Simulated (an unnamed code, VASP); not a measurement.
**BP: VASP beside the unnamed code**

Contents of POSCAR:

```
BP
1.0
    0.0000000000      2.3135014941      2.3135014941
    2.3135014941      0.0000000000      2.3135014941
    2.3135014941      2.3135014941      0.0000000000
P B
1 1
Direct
    0.7500000000      0.7500000000      0.7500000000
    0.0000000000      0.0000000000      0.0000000000
```

The input INCAR.step1:

```
SYSTEM = BP
  PREC = Accurate
  ENCUT = 1000
  EDIFF = 1E-5
  ISMEAR = -1
  SIGMA = 0.05
  LREAL = .FALSE.
  LASPH = .TRUE.
  NELM = 120
  ALGO = Normal
  ISIF = 2
  LWAVE = .TRUE.
  LCHARG = .FALSE.
  GGA = PE
  NBANDS = 11
  GGA_COMPAT = .FALSE.
```

INCAR.step2

```
SYSTEM = BP
  PREC = Accurate
  ENCUT = 1000
  EDIFF = 1E-6
  ISMEAR = -1
  SIGMA = 0.05
  LREAL = .FALSE.
  LASPH = .TRUE.
  NELM = 120
  ALGO = Normal
  ISIF = 2
  LWAVE = .FALSE.
  LCHARG = .FALSE.
  GGA = PE
  LHFCALC = .TRUE.
  AEXX = 1.0
  ALDAC = 0.0
  AGGAC = 0.0
  PRECFOCK = Normal
  ISTART = 1
  NBANDS = 11
  GGA_COMPAT = .FALSE.
```

File KPOINTS:

```
Automatic mesh
0
G
  5 5 5
  0 0 0
```

Contents of input.yaml:

```yaml
crystal:
  lattice:
    - [0.0, 2.3135014941, 2.3135014941]
    - [2.3135014941, 0.0, 2.3135014941]
    - [2.3135014941, 2.3135014941, 0.0]
  atoms:
    - { symbol: P, position: [0.75, 0.75, 0.75] }
    - { symbol: B, position: [0.0, 0.0, 0.0] }
hamiltonian:
  xc: hf
  pseudopotentials: { kind: paw }
kpoints:
  mp_grid: { grid: [5, 5, 5] }
scf:
  occupations: { method: fermi_dirac, width: 0.05 }
output:
  forces: true
  stress: true
  eigenvalues: true
```

Alike in both runs: task single point; functional HF; k mesh 5 × 5 × 5; occupations fermi-dirac, width 0.05 eV; no spin polarisation.

```csv
,VASP,unnamed code
version,VASP 6.6.1,unnamed code
potentials or method,"VASP PAW PBE potentials, release 64 (P, B_h)",unnamed-code PAW
plane-wave cutoff (eV),1000,420
valence electrons in the cell,8,8
```

VASP gave:

- gap on the k mesh at the Fermi level (eV): 8.09
- least direct gap on the mesh (eV): 10.82

**Question.** Which values does the unnamed code return?

**Answer.** gap on the k mesh at the Fermi level (eV): 7.96; least direct gap on the mesh (eV): 10.67.

VASP's potentials were made for PBE, not for HF.

The k mesh is coarse, so the values compare programs but aren't converged. Noted on the unnamed code's run: odd divisions of the mesh miss points on the zone boundary, where band edges often lie, so the gap on the mesh can be too wide.

Cost of the runs:

|  | VASP | unnamed code |
| --- | --- | --- |
| wall time | not given | 5 s |
| run on | 1 core | 2 threads |
| processor | Intel Xeon Platinum 8488C (Sapphire Rapids) | Arm Neoverse V2 |
| launch command | `mpirun -np 1 vasp_std > vasp.out` | `dft run input.yaml --threads 2 --pin off --max-ram 5632MiB --backend cpu --events-out ev --progress --plain --runs-dir out` |

Each time is that of a single run on a host shared with other jobs, which can slow it. A time includes anything else that the run computed. The unnamed code was a development build. These times show the scale of the cost.
